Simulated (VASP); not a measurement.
# HBr (P2_12_12_1) in VASP: single point with r2SCAN+rVV10

Aim: the single point of HBr with r2SCAN+rVV10.

Program: VASP 6.6.1. These are calculated values, not measurements. Logs are shortened: lines on timing, memory, paths and dates and some standing lists are left out, and cuts for length are marked.

## (1) The cell of the first run

The typed cell holds 8 atoms: a = 5.252 Å, b = 5.357 Å, c = 6.115 Å, α = 90.00°, β = 90.00°, γ = 90.00°.

## (2) Single point, r2SCAN+rVV10

Contents of POSCAR:

```
HBr
1.0
    5.2515679809      0.0000000000      0.0000000000
    0.0000000000      5.3570476169      0.0000000000
    0.0000000000      0.0000000000      6.1151063589
H Br
4 4
Direct
    0.4399240041      0.4439800824      0.7499621011
    0.9399240041      0.0560199176      0.2500378989
    0.0600759959      0.5560199176      0.2499621011
    0.5600759959      0.9439800824      0.7500378989
    0.7563851570      0.7532400996      0.7500586575
    0.2436148430      0.2532400996      0.7499413425
    0.2563851570      0.7467599004      0.2499413425
    0.7436148430      0.2467599004      0.2500586575
```

Contents of INCAR.step1:

```
PREC = Accurate
ENCUT = 520
ISMEAR = -1
SIGMA = 0.03
LREAL = False
LASPH = True
NELM = 80
NBANDS = 26
GGA = PE
ALGO = Normal
EDIFF = 1E-4
LWAVE = True
LCHARG = False
```

Contents of INCAR.step2:

```
PREC = Accurate
ENCUT = 520
EDIFF = 1E-6
ISMEAR = -1
SIGMA = 0.03
LREAL = False
LASPH = True
NELM = 80
ALGO = Normal
ISIF = 2
LWAVE = False
LCHARG = False
METAGGA = R2SCAN
LMIXTAU = True
LUSE_VDW = True
IVDW_NL = 2
BPARAM = 11.95
CPARAM = 0.0093
NBANDS = 26
ISTART = 1
```

Contents of KPOINTS:

```
Automatic mesh
0
Gamma
  6 6 6
```

Potentials or basis: VASP PAW PBE potentials, release 64 (H, Br).

Started as:

```bash
$ cat potpaw_PBE.64/H/POTCAR potpaw_PBE.64/Br/POTCAR > POTCAR
$ cp INCAR.step1 INCAR
$ mpirun -np 1 vasp_std > vasp.out
$ cp INCAR.step2 INCAR
$ mpirun -np 1 vasp_std > vasp.out
```

OUTCAR:

```text
PREC = Accurate
   ENCUT = 520
   EDIFF = 1E-6
   ISMEAR = -1
   LREAL = False
   LASPH = True
   NELM = 80
   ISIF = 2
   METAGGA = R2SCAN
   IVDW_NL = 2
   BPARAM = 11.95
   ISTART = 1

 ion  position               nearest neighbor table
   1  0.440  0.444  0.750-   6 1.45
   2  0.940  0.056  0.250-   8 1.45
   3  0.060  0.556  0.250-   7 1.45
   4  0.560  0.944  0.750-   5 1.45
   5  0.756  0.753  0.750-   4 1.45
   6  0.244  0.253  0.750-   1 1.45
   7  0.256  0.747  0.250-   3 1.45
   8  0.744  0.247  0.250-   2 1.45

  LATTYP: Found a simple orthorhombic cell.
 ALAT       =     5.2515679809
 B/A-ratio  =     1.0200853605
 C/A-ratio  =     1.1644343901

  Lattice vectors:

 A1 = (   5.2515679809,   0.0000000000,   0.0000000000)
 A2 = (   0.0000000000,   5.3570476169,   0.0000000000)
 A3 = (   0.0000000000,   0.0000000000,   6.1151063589)

Analysis of symmetry for initial positions (statically):
=====================================================================
 Subroutine PRICEL returns:
 Original cell was already a primitive cell.

 Routine SETGRP: Setting up the symmetry group for a
 simple orthorhombic supercell.

 Subroutine GETGRP returns: Found  4 space group operations
 (whereof  1 operations were pure point group operations)
 out of a pool of  8 trial point group operations.

The static configuration has the point symmetry C_1 .
 The point group associated with its full space group is D_2 .

Analysis of symmetry for dynamics (positions and initial velocities):
=====================================================================
 Subroutine PRICEL returns:
 Original cell was already a primitive cell.

 Routine SETGRP: Setting up the symmetry group for a
 simple orthorhombic supercell.

 Subroutine GETGRP returns: Found  4 space group operations
 (whereof  1 operations were pure point group operations)
 out of a pool of  8 trial point group operations.

The dynamic configuration has the point symmetry C_1 .
 The point group associated with its full space group is D_2 .

 Subroutine INISYM returns: Found  4 space group operations
 (whereof  1 operations are pure point group operations),
 and found     1 'primitive' translations

----------------------------------------------------------------------------------------

                                     Primitive cell

  volume of cell :     172.0357

  direct lattice vectors                    reciprocal lattice vectors
     5.251567981  0.000000000  0.000000000     0.190419319  0.000000000  0.000000000
     0.000000000  5.357047617  0.000000000     0.000000000  0.186669985  0.000000000
     0.000000000  0.000000000  6.115106359     0.000000000  0.000000000  0.163529453

  length of vectors
     5.251567981  5.357047617  6.115106359     0.190419319  0.186669985  0.163529453

  position of ions in fractional coordinates (direct lattice)
     0.439924004  0.443980082  0.749962101
     0.939924004  0.056019918  0.250037899
     0.060075996  0.556019918  0.249962101
     0.560075996  0.943980082  0.750037899
     0.756385157  0.753240100  0.750058657
     0.243614843  0.253240100  0.749941343
     0.256385157  0.746759900  0.249941343
     0.743614843  0.246759900  0.250058657

  ion indices of the primitive-cell ions
   primitive index   ion index
                 1           1
                 2           2
                 3           3
                 4           4
                 5           5
                 6           6
                 7           7
                 8           8

----------------------------------------------------------------------------------------

 KPOINTS: Automatic mesh

Automatic generation of k-mesh.
 Grid dimensions read from file:
 generate k-points for:    6    6    6

 Generating k-lattice:

  Cartesian coordinates                     Fractional coordinates (reciprocal lattice)
     0.031736553  0.000000000  0.000000000     0.166666667  0.000000000  0.000000000
     0.000000000  0.031111664  0.000000000     0.000000000  0.166666667  0.000000000
     0.000000000  0.000000000  0.027254909     0.000000000  0.000000000  0.166666667

  Length of vectors
     0.031736553  0.031111664  0.027254909

  Shift w.r.t. Gamma in fractional coordinates (k-lattice)
     0.000000000  0.000000000  0.000000000

 Subroutine IBZKPT returns following result:
 ===========================================

 Found     64 irreducible k-points:

 Following reciprocal coordinates:
            Coordinates               Weight
  0.000000  0.000000  0.000000      1.000000
  0.166667  0.000000  0.000000      2.000000
  0.333333  0.000000  0.000000      2.000000
  0.500000  0.000000  0.000000      1.000000
  0.000000  0.166667  0.000000      2.000000
  0.166667  0.166667  0.000000      4.000000
[... 16 lines left out ...]
  0.333333  0.166667  0.166667      8.000000
  0.500000  0.166667  0.166667      4.000000
 [... further k-points ...]
   k-points           NKPTS =     64   k-points in BZ     NKDIM =     64   number of bands    NBANDS=     26
   number of dos      NEDOS =    301   number of ions     NIONS =      8
   total plane-waves  NPLWV =  76800
   dimension x,y,z NGX =    40 NGY =   40 NGZ =   48
   dimension x,y,z NGXF=    80 NGYF=   80 NGZF=   96
   ions per type =               4   4
   NGX,Y,Z   is equivalent  to a cutoff of  12.66, 12.41, 13.05 a.u.
   NGXF,Y,Z  is equivalent  to a cutoff of  25.33, 24.83, 26.10 a.u.
 SYSTEM =  unknown system
   PREC   = accura    normal or accurate (medium, high low for compatibility)
   ISTART =      1    job   : 0-new  1-cont  2-samecut
   ICHARG =      0    charge: 1-file 2-atom 10-const
   ISPIN  =      1    spin polarized calculation?
   LNONCOLLINEAR =      F non collinear calculations
   LSORBIT =      F    spin-orbit coupling
   LASPH  =      T    aspherical Exc in radial PAW
   ENCUT  =  520.0 eV  38.22 Ry    6.18 a.u.   9.76  9.96 11.37*2*pi/ulx,y,z
   NELM   =     80;   NELMIN=  2; NELMDL=  0     # of ELM steps
   EDIFF  = 0.1E-05   stopping-criterion for ELM
   LREAL  =      F    real-space projection
   EDIFFG = 0.1E-04   stopping-criterion for IOM
   NSW    =      0    number of steps for IOM
   IBRION =     -1    ionic relax: 0-MD 1-quasi-New 2-CG
   NFREE  =      0    steps in history (QN), initial steepest desc. (CG)
   ISIF   =      2    stress and relaxation
   ISYM   =      2    0-nonsym 1-usesym 2-fastsym
   POTIM  = 0.5000    time-step for ionic-motion
   TEBEG  =    0.0;   TEEND  =   0.0 temperature during run
   PSTRESS=    0.0 pullay stress
   NELECT =      32.0000    total number of electrons
   NUPDOWN=      -1.0000    fix difference up-down
   EMIN   =  10.00;   EMAX   =-10.00  energy-range for DOS
   EFERMI =   0.00;   METHOD = LEGACY
   ISMEAR =    -1;   SIGMA  =   0.03  broadening in eV -4-tet -1-fermi 0-gaus
   EFERMI_NEDOS =   21; number of points for ismear=-14 and -15
   IALGO  =     38    algorithm
   IMIX   =      4    mixing-type and parameters
     AMIX     =   0.40;   BMIX     =  1.00
     AMIX_MAG =   1.60;   BMIX_MAG =  1.00
  volume/ion in A,a.u.               =      21.50       145.12
  Fermi-wavevector in a.u.,A,eV,Ry     =   0.934513  1.765973 11.882164  0.873314
  Thomas-Fermi vector in A             =   2.061325
   LORBIT       =      0    0 simple, 1 ext, 2 COOP (PROOUT), +10 PAW based schemes
   METAGGA = R2SCAN    functional components
   LHFCALC =     F    Hartree Fock is set to
   AEXX    =    0.0000 exact exchange contribution
   IVDW_NL    =     2    kernel type
   BPARAM     =11.9500
   IVDW    =     0    specifies the selected vdW correction
   LEPSILON=     F    determine dielectric tensor
   LRPA    =     F    only Hartree local field effects (RPA)
 non-spin polarized calculation
  energy-cutoff  :      520.00
  volume of cell :      172.04
 maximum number of plane-waves:      4660
 NGX is ok and might be reduce to    40

 number of electron      32.0000006 magnetization

 Free energy of the ion-electron system (eV)
  ---------------------------------------------------
  ext. energy  EPLUGINS =         0.00000000
  ---------------------------------------------------
  free energy    TOTEN  =       -68.03126086 eV

  energy without entropy =      -68.03126086  energy(sigma->0) =      -68.03126086

 E-fermi :  -1.2850     XC(G=0):  -7.9415

 val. band max:       -1.8771396288   @ k =   0.0000   0.0000   0.0000
 cond. band min:       3.2693514530   @ k =   0.0000   0.0000   0.0000
 fundamental gap:      5.1464910818
 Fermi energy:        -1.2850457767

 k-point     1 :       0.0000    0.0000    0.0000
  band No.  band energies     occupation
      1     -16.7782      2.00000
      2     -16.3987      2.00000
      3     -15.9586      2.00000
      4     -15.9506      2.00000
      5      -6.9729      2.00000
      6      -6.6476      2.00000
[... 18 lines left out ...]
     25       8.2179      0.00000
     26      10.7719      0.00000

 k-point     2 :       0.1667    0.0000    0.0000
  band No.  band energies     occupation
      1     -16.7341      2.00000
      2     -16.3843      2.00000
      3     -15.9953      2.00000
      4     -15.9803      2.00000
      5      -6.9516      2.00000
      6      -6.5498      2.00000
[... 18 lines left out ...]
     25       8.0763      0.00000
     26      10.0116      0.00000

 k-point     3 :       0.3333    0.0000    0.0000
  band No.  band energies     occupation
      1     -16.6141      2.00000
      2     -16.3723      2.00000
      3     -16.0863      2.00000
      4     -16.0370      2.00000
      5      -6.8650      2.00000
      6      -6.5934      2.00000
[... 572 lines left out ...]
 k-point    23 :       0.3333    0.1667    0.1667
  band No.  band energies     occupation
      1     -16.5609      2.00000
      2     -16.3635      2.00000
      3     -16.1083      2.00000
      4     -16.0773      2.00000
      5      -6.8642      2.00000
      6      -6.6485      2.00000
[... 18 lines left out ...]
     25       7.8537      0.00000
     26       8.5899      0.00000

 k-point    24 :       0.5000    0.1667    0.1667
  band No.  band energies     occupation
      1     -16.4292      2.00000
      2     -16.4292      2.00000
      3     -16.1271      2.00000
      4     -16.1271      2.00000
      5      -6.7699      2.00000
      6      -6.7699      2.00000
[... 18 lines left out ...]
     25       8.1110      0.00000
     26       8.1110      0.00000

 [... further k-points ...]

------------------------ aborting loop because EDIFF is reached ----------------------------------------

  FORCE on cell =-STRESS in cart. coord.  units (eV):
  Direction    XX          YY          ZZ          XY          YZ          ZX
  --------------------------------------------------------------------------------------
  -------------------------------------------------------------------------------------
  Total        0.0764133      0.0754733     -0.0143932      0.0000000      0.0000000      0.0000000
  in kB        0.7116413      0.7028868     -0.1340450      0.0000000      0.0000000      0.0000000
  external PRESSURE =       0.4268277 kB  Pullay stress =       0.0000000 kB

 VOLUME and BASIS-vectors are now :
 -----------------------------------------------------------------------------
  energy-cutoff  :      520.00
  volume of cell :      172.04
      direct lattice vectors                 reciprocal lattice vectors
     5.251567981  0.000000000  0.000000000     0.190419319  0.000000000  0.000000000
     0.000000000  5.357047617  0.000000000     0.000000000  0.186669985  0.000000000
     0.000000000  0.000000000  6.115106359     0.000000000  0.000000000  0.163529453

 POSITION                                       TOTAL-FORCE (eV/Angst)
 -----------------------------------------------------------------------------------
      2.31029      2.37842      4.58610         0.020990      0.019965      0.000051
      4.93607      0.30010      1.52901         0.020990     -0.019965     -0.000051
      0.31549      2.97863      1.52854        -0.020990     -0.019965      0.000051
      2.94128      5.05695      4.58656        -0.020990      0.019965     -0.000051
      3.97221      4.03514      4.58669         0.018261     -0.020451     -0.000296
      1.27936      1.35662      4.58597        -0.018261     -0.020451      0.000296
      1.34642      4.00043      1.52842         0.018261      0.020451      0.000296
      3.90514      1.32190      1.52914        -0.018261      0.020451     -0.000296
 -----------------------------------------------------------------------------------
    total drift:                               -0.000000     -0.000000     -0.000000

  FREE ENERGIE OF THE ION-ELECTRON SYSTEM (eV)
  ---------------------------------------------------
  free  energy   TOTEN  =       -68.0312608640 eV

  energy  without entropy=      -68.0312608640  energy(sigma->0) =      -68.03126086
```

Wall time 6.2 min (1 thread of Intel Xeon 6975P-C (Granite Rapids), shared host); peak memory 0.71 GiB.

What came out:

| Quantity | Value |
| --- | --- |
| Free energy | -68.0313 eV |
| Pressure | 0.0 GPa |
| Largest force | 0.029 eV/Å |
| Band gap on the k mesh | 5.15 eV |

Forces in eV/Å, atoms in the order of the input:
```
H    0.021  0.020  0.000
H    0.021 -0.020  0.000
H   -0.021 -0.020  0.000
H   -0.021  0.020  0.000
Br   0.018 -0.020  0.000
Br  -0.018 -0.020  0.000
Br   0.018  0.020  0.000
Br  -0.018  0.020  0.000
```

Stress tensor (GPa, compression positive):
```
 0.07  0.00  0.00
 0.00  0.07  0.00
 0.00  0.00 -0.01
```

Caveat: the PAW data sets were made with another functional, which shifts forces and pressure a little. A k mesh can miss the band edges.
